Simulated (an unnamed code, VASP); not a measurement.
**One calculation of FePt3, two programs**

```
CELL_PARAMETERS angstrom
2.74939 0.00000 0.00000
-1.37469 2.38104 0.00000
0.00000 0.00000 9.10413
ATOMIC_POSITIONS crystal
Fe 0.66667 0.33333 0.50000
Pt 0.33333 0.66667 0.73183
Pt 0.33333 0.66667 0.26817
Pt 0.66667 0.33333 0.00000
```

Alike in both runs: functional PBE; k mesh 6 × 6 × 2; occupations gaussian, width 0.1 eV; collinear spin.

The unnamed code relaxed the structure, and its values are those at the end. VASP's run is a single point on that final structure, the one shown.

|  | VASP | unnamed code |
| --- | --- | --- |
| version | VASP 6.6.1 | unnamed code |
| potentials or method | VASP PAW PBE potentials, release 64 (Fe, Pt) | scalar-relativistic, plane waves, PAW |
| plane-wave cutoff (eV) | 520 | 420 |
| valence electrons in the cell | 38 | 70 |

```csv
,VASP,unnamed code,unnamed code less VASP
gap on the k mesh at the Fermi level (eV),none,none,-
pressure (GPa),-0.5,0.0,+0.43
net moment per atom (μB),0.82,0.82,-0.001
size of the moment on the site where the two differ most (μB),2.96,2.99,+0.030
```

Site moments also hang on the region over which each program counts them. A gap of «none» marks a metal or a gap that the smearing closes. VASP's potentials hold 38 valence electrons a cell and the unnamed code's 70, so a difference there can come from the potentials and not from the codes.

The k mesh is coarse, so the values compare programs but aren't converged. Spin-orbit coupling is off throughout.

Time and hardware:

- unnamed code: 40 s of wall time on 1 thread of an AMD EPYC 7R43 (Zen 3), started by `dft run input.yaml --threads 1 --pin off --max-ram 2560MiB --backend cpu --events-out ev --progress --plain --runs-dir out`.

Each run was timed once on a host shared with other jobs, which can slow it. The unnamed code's time covers its whole relaxation, of 6 steps. The unnamed code was a development build. These times show the scale of the cost.
